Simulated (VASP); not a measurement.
Set up this calculation in VASP 6.6.1, as the native input.

| Property | Result |
| --- | --- |
| Task | relaxation of the atoms |
| Functional | PBE |
| Dispersion | D3(BJ) |
| Potentials or basis | VASP PAW PBE potentials, release 64 (S, W_sv, H) |
| Cutoff | 450 eV |
| k mesh | 9 × 9 × 1 |
| Occupations | gaussian, width 0.05 eV |
| Spin | collinear spin |
| Starting moments | [0.0, 0.0, 0.0, 1.0] μB |
| Dipole correction | yes |
| Atoms held fixed (from 0) | [0, 1, 2] |
| Further INCAR settings | ALGO = Normal; EDIFF = 1e-07; NELMDL = -8; IBRION = 2; EDIFFG = -0.025; NSW = 36 |
| Atoms held along some axes (from 0) | atom 3 along a and b |

The structure of HWS2 lies in POSCAR:

```
HWS2
1.0
    3.1595456883      0.0000000000      0.0000000000
   -1.5797728441      2.7362468304      0.0000000000
    0.0000000000      0.0000000000     18.6521286041
S W H
2 1 1
Selective dynamics
Direct
    0.3333333333      0.6666666667      0.2144527354  F F F
    0.3333333333      0.6666666667      0.3834483858  F F F
    0.6666666667      0.3333333333      0.2989505567  F F F
    0.6666666667      1.3333333333      0.4143550929  F F T
```

These files were run (other wordings do the same):

INCAR

```
PREC = Accurate
ENCUT = 450
EDIFF = 1E-7
ISMEAR = 0
SIGMA = 0.05
LREAL = False
LASPH = True
NELM = 200
ALGO = Normal
ISIF = 2
LWAVE = False
LCHARG = False
ISPIN = 2
MAGMOM = 0 0 0 1
LORBIT = 11
LMAXMIX = 4
LDIPOL = True
IDIPOL = 3
DIPOL = 0.5 0.5 0.328
GGA = PE
IVDW = 12
IBRION = 2
NSW = 36
EDIFFG = -0.025
GGA_COMPAT = False
NELMIN = 4
NELMDL = -8
```

KPOINTS

```
Automatic mesh
0
Gamma
  9 9 1
```

Potentials or basis: VASP PAW PBE potentials, release 64 (S, W_sv, H).

Run with:

```bash
$ cat potpaw_PBE.64/S/POTCAR potpaw_PBE.64/W_sv/POTCAR potpaw_PBE.64/H/POTCAR > POTCAR
$ mpirun -np 1 vasp_std > vasp.out
```

It gave:

| Quantity | Value |
| --- | --- |
| Energy gained by relaxing | 56.8 meV/atom |
| Ionic steps | 5 |
| Net moment | 0.00 μB per cell |
| Valence electrons inside the program's atomic spheres | S 3.71, 3.69; W 12.05; H 0.40 |
| Dispersion energy per atom | -0.269 eV |

Wall time 24 min on 1 thread of Intel Xeon 8259CL (shared host), peak memory 0.34 GiB.
